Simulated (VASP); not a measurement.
Ag, 2 atoms in the cell. The typed cell holds 2 atoms: a = 5.164 Å, b = 2.815 Å, c = 2.646 Å, α = 71.24°, β = 77.03°, γ = 100.80°. 

```yaml
Program: VASP 6.6.1
Task: single point
Functional: r2SCAN
Potentials_or_basis: VASP PAW PBE potentials, release 64 (Ag)
Cutoff: 520 eV
k_mesh: 4 × 7 × 7
Occupations: fermi-dirac, width 0.1 eV
Spin: no spin polarisation
Dipole_correction: no
Further_INCAR_settings: ALGO = Normal; EDIFF = 1e-07; NBANDS = 18
```

Potentials or basis: VASP PAW PBE potentials, release 64 (Ag).

The run is started by

```console
$ cat potpaw_PBE.64/Ag/POTCAR > POTCAR
$ cp INCAR.step1 INCAR
$ mpirun -np 1 vasp_std > vasp.out
$ cp INCAR.step2 INCAR
$ mpirun -np 1 vasp_std > vasp.out
```

Hardware: 1 thread of Intel(R) Xeon(R) Platinum 8259CL CPU @ 2.50GHz (Skylake/Cascade Lake) (shared host).

Problem. Estimate the wall time of this run.

Solution. Wall time 2.4 min on 1 thread of Intel(R) Xeon(R) Platinum 8259CL CPU @ 2.50GHz (Skylake/Cascade Lake) (shared host), peak memory 0.19 GiB. Counts: k points 99.
